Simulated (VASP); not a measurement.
# Mg2Si3N (P6/mmm) in VASP: a series of runs, part 3 of 3

VASP 6.6.1.

## Step 4: Relaxation of cell and atoms, PBE

This run uses another cell than the first one, of 14.74 Å³/atom.

INCAR

```
SYSTEM = Mg2Si3N
PREC     = Accurate       ! precision mode
ENCUT    = 600            ! plane-wave cutoff, eV
EDIFF    = 1E-7           ! SCF threshold, eV
ISMEAR   = 0              ! smearing method
SIGMA    = 0.2            ! smearing width, eV
LREAL    = .FALSE.        ! projectors in reciprocal space
LASPH    = .TRUE.         ! aspherical terms in the spheres
NELM     = 120            ! most SCF steps
ALGO     = Normal         ! electronic algorithm
ISIF     = 3              ! what is computed and relaxed
LWAVE    = .FALSE.        ! write WAVECAR
LCHARG   = .FALSE.        ! write CHGCAR
GGA      = PE             ! functional
IBRION   = 2              ! ionic algorithm
NSW      = 36             ! ionic steps
EDIFFG   = -0.08          ! ionic threshold
GGA_COMPAT= .FALSE.      
NELMIN   = 4
```

KPOINTS

```
regular mesh
0
G
  4 4 5
  0 0 0
```

POSCAR

```
Mg2Si3N
1.0
    5.2952582000      0.0000000000      0.0000000000
   -2.6476291000      4.5858281200      0.0000000000
    0.0000000000      0.0000000000      3.6411022800
Mg Si N
2 3 1
Direct
    0.6666666700      0.3333333300      0.0000000000
    0.3333333300      0.6666666700      0.0000000000
    0.5000000000      0.0000000000      0.5000000000
    0.5000000000      0.5000000000      0.5000000000
    0.0000000000      0.5000000000      0.5000000000
    0.0000000000      0.0000000000      0.0000000000
```

Potentials or basis: VASP PAW PBE potentials, release 64 (Mg, Si, N).

Command:

```
> cat potpaw_PBE.64/Mg/POTCAR potpaw_PBE.64/Si/POTCAR potpaw_PBE.64/N/POTCAR > POTCAR
> mpirun -np 1 vasp_std > vasp.out
```

OUTCAR:

```text
SYSTEM = Mg2Si3N
   PREC = Accurate
   ENCUT = 600
   EDIFF = 1E-7
   ISMEAR = 0
   LREAL = .FALSE.
   LASPH = .TRUE.
   NELM = 120
   ISIF = 3
   GGA = PE
   IBRION = 2
   NSW = 36
   EDIFFG = -0.08
   NELMIN = 4

 ion  position               nearest neighbor table
   1  0.667  0.333  0.000-   3 2.38   3 2.38   5 2.38   5 2.38   4 2.38   4 2.38   2 3.06   2 3.06
                             2 3.06
   2  0.333  0.667  0.000-   3 2.38   3 2.38   5 2.38   5 2.38   4 2.38   4 2.38   1 3.06   1 3.06
                             1 3.06
   3  0.500  0.000  0.500-   1 2.38   2 2.38   1 2.38   2 2.38   4 2.65   5 2.65   4 2.65   5 2.65

   4  0.500  0.500  0.500-   1 2.38   2 2.38   1 2.38   2 2.38   3 2.65   3 2.65   5 2.65   5 2.65

   5  0.000  0.500  0.500-   1 2.38   2 2.38   1 2.38   2 2.38   3 2.65   3 2.65   4 2.65   4 2.65

   6  0.000  0.000  0.000-

  LATTYP: Found a hexagonal cell.
 ALAT       =     5.2952582000
 C/A-ratio  =     0.6876156256

  Lattice vectors:

 A1 = (   5.2952582000,   0.0000000000,   0.0000000000)
 A2 = (  -2.6476291000,   4.5858281200,   0.0000000000)
 A3 = (   0.0000000000,   0.0000000000,   3.6411022800)

Analysis of symmetry for initial positions (statically):
=====================================================================
 Subroutine PRICEL returns:
 Original cell was already a primitive cell.

 Routine SETGRP: Setting up the symmetry group for a
 hexagonal supercell.

 Subroutine GETGRP returns: Found 24 space group operations
 (whereof 24 operations were pure point group operations)
 out of a pool of 24 trial point group operations.

The static configuration has the point symmetry D_6h.

Analysis of symmetry for dynamics (positions and initial velocities):
=====================================================================
 Subroutine PRICEL returns:
 Original cell was already a primitive cell.

 Routine SETGRP: Setting up the symmetry group for a
[... 102 lines left out ...]
   LREAL  =      F    real-space projection
   EDIFFG = -.8E-01   stopping-criterion for IOM
   NSW    =     36    number of steps for IOM
   IBRION =      2    ionic relax: 0-MD 1-quasi-New 2-CG
   NFREE  =      1    steps in history (QN), initial steepest desc. (CG)
   ISIF   =      3    stress and relaxation
   ISYM   =      2    0-nonsym 1-usesym 2-fastsym
   POTIM  = 0.5000    time-step for ionic-motion
   TEBEG  =    0.0;   TEEND  =   0.0 temperature during run
   PSTRESS=    0.0 pullay stress
   NELECT =      21.0000    total number of electrons
   NUPDOWN=      -1.0000    fix difference up-down
   EMIN   =  10.00;   EMAX   =-10.00  energy-range for DOS
   EFERMI =   0.00;   METHOD = LEGACY
   ISMEAR =     0;   SIGMA  =   0.20  broadening in eV -4-tet -1-fermi 0-gaus
   EFERMI_NEDOS =   21; number of points for ismear=-14 and -15
   IALGO  =     38    algorithm
   IMIX   =      4    mixing-type and parameters
     AMIX     =   0.40;   BMIX     =  1.00
     AMIX_MAG =   1.60;   BMIX_MAG =  1.00
  volume/ion in A,a.u.               =      14.74        99.45
  Fermi-wavevector in a.u.,A,eV,Ry     =   1.013838  1.915876 13.984993  1.027868
  Thomas-Fermi vector in A             =   2.147031
   LORBIT       =      0    0 simple, 1 ext, 2 COOP (PROOUT), +10 PAW based schemes
   GGA     = PE    functional components
   LHFCALC =     F    Hartree Fock is set to
   AEXX    =    0.0000 exact exchange contribution
   IVDW    =     0    specifies the selected vdW correction
   LEPSILON=     F    determine dielectric tensor
   LRPA    =     F    only Hartree local field effects (RPA)
 conjugate gradient relaxation of ions
 non-spin polarized calculation
 Gauss-broadening in eV      SIGMA  =   0.20
  energy-cutoff  :      600.00
  volume of cell :       88.42
 maximum number of plane-waves:      2965
   NGX = 21   NGY = 21   NGZ = 15

--------------------------------------- Ionic step        1  -------------------------------------------

 number of electron      20.9999998 magnetization

 Free energy of the ion-electron system (eV)
  ---------------------------------------------------
  ext. energy  EPLUGINS =         0.00000000
  ---------------------------------------------------
  free energy    TOTEN  =       -17.82936475 eV

  energy without entropy =      -17.73464271  energy(sigma->0) =      -17.78200373

------------------------ aborting loop because EDIFF is reached ----------------------------------------

  FORCE on cell =-STRESS in cart. coord.  units (eV):
  Direction    XX          YY          ZZ          XY          YZ          ZX
  --------------------------------------------------------------------------------------
  -------------------------------------------------------------------------------------
  Total        4.9103969      4.9103969     32.8899756      0.0000000      0.0000000      0.0000000
  in kB       88.9793816     88.9793816    595.9863877      0.0000000      0.0000000      0.0000000
  external PRESSURE =     257.9817170 kB  Pullay stress =       0.0000000 kB
[... 729 lines left out ...]
--------------------------------------- Ionic step        9  -------------------------------------------

 number of electron      21.0000003 magnetization

 Free energy of the ion-electron system (eV)
  ---------------------------------------------------
  ext. energy  EPLUGINS =         0.00000000
  ---------------------------------------------------
  free energy    TOTEN  =       -22.57543302 eV

  energy without entropy =      -22.50611576  energy(sigma->0) =      -22.54077439

 E-fermi :   4.7796     XC(G=0):  -9.7310

 val. band max:        4.6437640916   @ k =   0.5000   0.0000   0.4000
 cond. band min:       4.7804343268   @ k =   0.2500   0.0000   0.0000
 fundamental gap:      0.1366702352
 Fermi energy:         4.7795801445
[... 235 lines left out ...]
  FREE ENERGIE OF THE ION-ELECTRON SYSTEM (eV)
  ---------------------------------------------------
  free  energy   TOTEN  =       -22.5754330236 eV

  energy  without entropy=      -22.5061157613  energy(sigma->0) =      -22.54077439

 reached required accuracy - stopping structural energy minimisation
```

It took 4.5 min on 1 thread of Intel Xeon 8481C, shared host; peak memory 0.24 GiB.

Results:

* Free energy: -22.5754 eV
* Relaxed volume: 16.91 Å³/atom
* Relaxed cell: a = 4.822 Å, b = 4.822 Å, c = 5.040 Å, α = 90.00°, β = 90.00°, γ = 120.00°
* Space group after relaxing (to 0.1 Å): P6/mmm (No. 191)
* Energy gained by relaxing: 791.0 meV/atom
* Ionic steps: 9
* Pressure after relaxing: 0.0 GPa
* Band gap on the k mesh: zero (an odd number of electrons rules out a gap without spin polarisation)

Stress tensor (GPa, compression positive):
```
-0.06  0.00  0.00
 0.00 -0.06  0.00
 0.00  0.00  0.06
```

The path:
| step | energy change (eV) | largest force (eV/Å) | pressure (GPa) | volume (Å³) |
| --- | --- | --- | --- | --- |
| 1 | 0.0000 | 0.0000 | 25.80 | 88.42 |
| 2 | -3.3880 | 0.0000 | -7.22 | 120.80 |
| 3 | -3.4136 | 0.0000 | -5.70 | 117.23 |
| 4 | -4.3000 | 0.0000 | -4.30 | 109.21 |
| 5 | -4.6957 | 0.0000 | -0.85 | 102.39 |
| 6 | -3.7979 | 0.0000 | 16.25 | 88.20 |
| 7 | -4.7328 | 0.0000 | 0.76 | 100.26 |
| 8 | -4.7342 | 0.0000 | 1.34 | 99.56 |
| 9 | -4.7461 | 0.0000 | -0.02 | 101.49 |

Final structure:
```cif
data_structure
_symmetry_space_group_name_H-M 'P 1'
_symmetry_Int_Tables_number 1
_cell_length_a 4.8220
_cell_length_b 4.8220
_cell_length_c 5.0399
_cell_angle_alpha 90.000
_cell_angle_beta 90.000
_cell_angle_gamma 120.000
_cell_volume 101.49
loop_
_atom_site_label
_atom_site_type_symbol
_atom_site_fract_x
_atom_site_fract_y
_atom_site_fract_z
_atom_site_occupancy
Mg1 Mg 0.66667 0.33333 0.00000 1
Mg2 Mg 0.33333 0.66667 0.00000 1
Si1 Si 0.50000 0.00000 0.50000 1
Si2 Si 0.50000 0.50000 0.50000 1
Si3 Si 0.00000 0.50000 0.50000 1
N1 N 0.00000 0.00000 0.00000 1
```

Levels at points of the mesh, in eV from the Fermi level:
| k point | band 9 | band 10 | band 11 | band 12 | band 13 | band 14 |
| --- | --- | --- | --- | --- | --- | --- |
| (0.00, 0.00, 0.00) | -1.28 | -0.34 | -0.34 | 0.22 | 2.10 | 2.10 |
| (0.50, 0.00, 0.00) | -1.10 | 0.05 | 0.65 | 1.44 | 2.11 | 2.30 |

Caveat: a cell axis changed by over 15 % at a fixed basis, so the end point is rough; an odd number of electrons without spin polarisation forces a metal; a magnetic or distorted state may lie lower.

## Step 5: Relaxation of cell and atoms, PBE

This run uses another cell than the first one, of 16.13 Å³/atom.

INCAR

```
PREC = Accurate
ENCUT = 600
EDIFF = 1E-7
ISMEAR = 0
SIGMA = 0.2
LREAL = False
LASPH = True
NELM = 120
ALGO = Normal
ISIF = 3
LWAVE = False
LCHARG = False
GGA = PE
IBRION = 2
NSW = 36
EDIFFG = -0.08
GGA_COMPAT = False
NELMIN = 4
```

KPOINTS

```
regular mesh
0
Gamma
  4 4 3
```

POSCAR

```
Mg2Si3N
1.0
    4.2483799200      0.0000000000      0.0000000000
   -2.1241899600      3.6792049400      0.0000000000
    0.0000000000      0.0000000000      6.1920636300
Mg Si N
2 3 1
Direct
    0.3333333300      0.6666666700      0.5000000000
    0.6666666700      0.3333333300      0.5000000000
    0.3333333300      0.6666666700      0.0000000000
    0.6666666700      0.3333333300      0.0000000000
    0.0000000000      0.0000000000      0.5000000000
    0.0000000000      0.0000000000      0.0000000000
```

Command:

```
> cat potpaw_PBE.64/Mg/POTCAR potpaw_PBE.64/Si/POTCAR potpaw_PBE.64/N/POTCAR > POTCAR
> mpirun -np 1 vasp_std > vasp.out
```

Wall time 77 s (1 thread of Intel Xeon 8481C, shared host); peak memory 0.25 GiB.

It converged, with:

```
Free energy                           : -22.2556 eV
Relaxed volume                        : 15.86 Å³/atom
Relaxed cell                          : a = 4.597 Å, b = 4.597 Å, c = 5.200 Å, α = 90.00°, β = 90.00°, γ = 120.00°
Space group after relaxing (to 0.1 Å) : P6/mmm (No. 191)
Energy gained by relaxing             : 302.5 meV/atom
Ionic steps                           : 6
Pressure after relaxing               : 0.5 GPa
Band gap on the k mesh                : zero (an odd number of electrons rules out a gap without spin polarisation)
```

Stress tensor (GPa, compression positive):
```
0.40 0.00 0.00
0.00 0.40 0.00
0.00 0.00 0.63
```

The path:
```
step  energy change (eV)  largest force (eV/Å)  pressure (GPa)  volume (Å³)
   1              0.0000                0.0000            9.93        96.79
   2             -1.1053                0.0000           -5.91       110.86
   3             -1.1075                0.0000           -6.21       111.33
   4             -1.6506                0.0000           -5.33       104.48
   5             -1.7169                0.0000           -4.09       101.91
   6             -1.8151                0.0000            0.47        95.17
```

Final structure:
```
Mg Si N
1.0
     4.59715    0.00000    0.00000
    -2.29858    3.98125    0.00000
     0.00000    0.00000    5.20011
Mg Si N
2 3 1
Direct
  0.33333 0.66667 0.50000
  0.66667 0.33333 0.50000
  0.33333 0.66667 0.00000
  0.66667 0.33333 0.00000
  0.00000 0.00000 0.50000
  0.00000 0.00000 0.00000
```

Levels at points of the mesh, in eV from the Fermi level:
| k point | band 9 | band 10 | band 11 | band 12 | band 13 | band 14 |
| --- | --- | --- | --- | --- | --- | --- |
| (0.00, 0.00, 0.00) | -2.24 | -0.66 | -0.35 | -0.35 | 1.71 | 2.05 |
| (0.50, 0.00, 0.00) | -1.12 | -0.32 | -0.02 | 1.02 | 1.25 | 2.21 |

Caveat: the k points lie up to 0.40 Å⁻¹ apart in the final cell, too coarse for converged energies and pressures of a metal; a cell axis changed by over 15 % at a fixed basis, so the end point is rough; an odd number of electrons without spin polarisation forces a metal; a magnetic or distorted state may lie lower.

## Step 6: The runs side by side

```tsv
task	cell	k mesh	gap on the mesh (eV)	pressure (GPa)	relaxed volume (Å³/atom)
relaxation of cell and atoms	relaxed from a = 5.816, b = 5.816, c = 3.025 Å, angles 90.0, 90.0, 120.0°, 6 atoms, atomic positions A	3 × 3 × 5	none	0.1	16.50
single point	a = 4.808, b = 4.808, c = 5.137 Å, angles 90.0, 90.0, 120.0°, 6 atoms, atomic positions A	4 × 4 × 5	none	-0.3	-
relaxation of cell and atoms	relaxed from a = 5.295, b = 5.295, c = 3.641 Å, angles 90.0, 90.0, 120.0°, 6 atoms, atomic positions A	4 × 4 × 5	none	0.0	16.91
relaxation of cell and atoms	relaxed from a = 4.248, b = 4.248, c = 6.192 Å, angles 90.0, 90.0, 120.0°, 6 atoms, atomic positions B	4 × 4 × 3	none	0.5	15.86
```

Alike in all rows: level PBE; potentials or basis VASP PAW PBE potentials, release 64 (Mg, Si, N); no spin polarisation; cutoff (eV) 600; smearing gaussian 0.2 eV.

Caveats: some runs use coarse meshes; an odd number of electrons without spin polarisation forces a metal; a magnetic or distorted state may lie lower; a cell axis changed by over 15 % at a fixed basis, so the end point is rough (at least some runs).

Total energies depend on the potentials used, so only differences within one code and one set of settings carry meaning.

The gap in the log of VASP goes by the Fermi energy; the results here count the filled bands.